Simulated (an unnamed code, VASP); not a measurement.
**Two plane-wave programs on HfN**

The input INCAR:

```
SYSTEM = HfN
ALGO = Normal
EDIFF = 1E-6
ENCUT = 520
GGA = PE
ISIF = 2
ISMEAR = 0
LASPH = .TRUE.
LCHARG = .FALSE.
LREAL = .FALSE.
LWAVE = .FALSE.
NBANDS = 14
NELM = 60
PREC = Accurate
SIGMA = 0.15
```

KPOINTS

```
k-points
0
G
  18 18 18
  0 0 0
```

Contents of POSCAR:

```
HfN
1.0
    0.0000000000      2.4397200000      2.0782800000
    2.4397200000      0.0000000000      2.0782800000
    2.4397200000      2.4397200000      0.0000000000
Hf N
1 1
Direct
    0.0000000000      0.0000000000      0.0000000000
    0.5000000000      0.5000000000      0.5000000000
```

Input for the unnamed code:

```yaml
crystal:
  lattice:
    - [0.0, 2.43972, 2.07828]
    - [2.43972, 0.0, 2.07828]
    - [2.43972, 2.43972, 0.0]
  atoms:
    - { symbol: Hf, position: [0.0, 0.0, 0.0] }
    - { symbol: "N", position: [0.5, 0.5, 0.5] }
basis:
  ecutwfc: 420
kpoints:
  mp_grid: { grid: [18, 18, 18] }
hamiltonian:
  xc: pbe
scf:
  occupations: { method: gaussian, width: 0.15 }
output:
  forces: true
  stress: true
  eigenvalues: true
```

Change from the starting cell: strain +0.080 along x and y, -0.080 along z, atoms carried along.

Alike in both runs: task single point; functional PBE; k mesh 18 × 18 × 18; occupations gaussian, width 0.15 eV; no spin polarisation.

```csv
,VASP,unnamed code
version,VASP 6.6.1,unnamed code
potentials or method,"VASP PAW PBE potentials, release 64 (Hf_pv, N)","scalar-relativistic, plane waves, PAW"
plane-wave cutoff (eV),520,420
valence electrons in the cell,15,31
```

|  | VASP | unnamed code | unnamed code less VASP |
| --- | --- | --- | --- |
| gap on the k mesh at the Fermi level (eV) | none | none | - |
| pressure (GPa) | 1.7 | 3.6 | +1.85 |
| traceless stress, the component that is largest in VASP (GPa) | 51.59 | 51.70 | +0.117 |

A gap of «none» marks a metal or a gap that the smearing closes. With one functional, cell and mesh, what is left measures potentials, basis and numerics. VASP's potentials hold 15 valence electrons a cell and the unnamed code's 31, so a difference there can come from the potentials and not from the codes.

Spin-orbit coupling is off throughout.

Cost of the runs:

- unnamed code: 14 s of wall time on 1 thread of an Arm Neoverse V1, started by `dft run input.yaml --threads 1 --pin off --max-ram 2560MiB --backend cpu --events-out ev --progress --plain --runs-dir out`.

Each time is that of a single run on a shared host, so it is rough. A time includes anything else that the run computed. The unnamed code was a development build.
